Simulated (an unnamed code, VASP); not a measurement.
# One calculation of InP, two programs

The input POSCAR:

```
InP
1.0
    0.0000000000      2.9450000000      2.9450000000
    2.9450000000      0.0000000000      2.9450000000
    2.9450000000      2.9450000000      0.0000000000
In P
1 1
Direct
    0.0000000000      0.0000000000      0.0000000000
    0.2500000000      0.2500000000      0.2500000000
```

The input INCAR.step1:

```
SYSTEM = InP
PREC = Accurate
ENCUT = 550
ISMEAR = 0
SIGMA = 0.1
LREAL = .False.
LASPH = .True.
NELM = 120
NBANDS = 16
GGA = PE
ALGO = Normal
EDIFF = 1E-5
LWAVE = .True.
LCHARG = .False.
GGA_COMPAT = .False.
```

File INCAR.step2:

```
SYSTEM = InP
PREC = Accurate
ENCUT = 550
EDIFF = 1E-6
ISMEAR = 0
SIGMA = 0.1
LREAL = .False.
LASPH = .True.
NELM = 120
ALGO = Normal
ISIF = 2
LWAVE = .False.
LCHARG = .False.
METAGGA = R2SCAN
LMIXTAU = .True.
NBANDS = 16
ISTART = 1
GGA_COMPAT = .False.
```

The input KPOINTS:

```
Automatic mesh
0
Gamma
  6 6 6
  0 0 0
```

Input for the unnamed code:

```yaml
crystal:
  lattice:
    - [0.0, 2.945, 2.945]
    - [2.945, 0.0, 2.945]
    - [2.945, 2.945, 0.0]
  atoms:
    - { symbol: In, position: [0.0, 0.0, 0.0] }
    - { symbol: P, position: [0.25, 0.25, 0.25] }
basis:
  ecutwfc: 500
kpoints:
  mp_grid: { grid: [6, 6, 6] }
hamiltonian:
  xc: r2scan
  pseudopotentials: { kind: paw, paw: { folder: soft_1 } }
scf:
  occupations: { method: gaussian, width: 0.1 }
output:
  forces: true
  stress: true
  eigenvalues: true
```

Alike in both runs: task single point; functional r2SCAN; k mesh 6 × 6 × 6; occupations gaussian, width 0.1 eV; no spin polarisation.

```csv
,VASP,unnamed code
version,VASP 6.6.1,unnamed code
potentials or method,"VASP PAW PBE potentials, release 64 (In_d, P)","scalar-relativistic, plane waves, PAW"
plane-wave cutoff (eV),550,500
valence electrons in the cell,18,18
```

VASP gave:

```
gap on the k mesh at the Fermi level (eV) : 1.08
least direct gap on the mesh (eV)         : 1.08
pressure (GPa)                            : 0.5
```

Q: What did the unnamed code give for the same quantities?

A: gap on the k mesh at the Fermi level (eV): 1.07; least direct gap on the mesh (eV): 1.07; pressure (GPa): 0.6.

VASP's potentials were made for PBE, not for r2SCAN.

Run times:

- unnamed code: 0.82 s of wall time on 4 threads of an Intel Xeon Platinum 8488C (Sapphire Rapids), started by `dft run input.yaml --threads 4 --pin off --max-ram 10240MiB --backend cpu --events-out ev --progress --plain --runs-dir out`.

Each run was timed once on a shared host, so it is rough. A time includes anything else that the run computed. The unnamed code was a development build. These times show the scale of the cost.
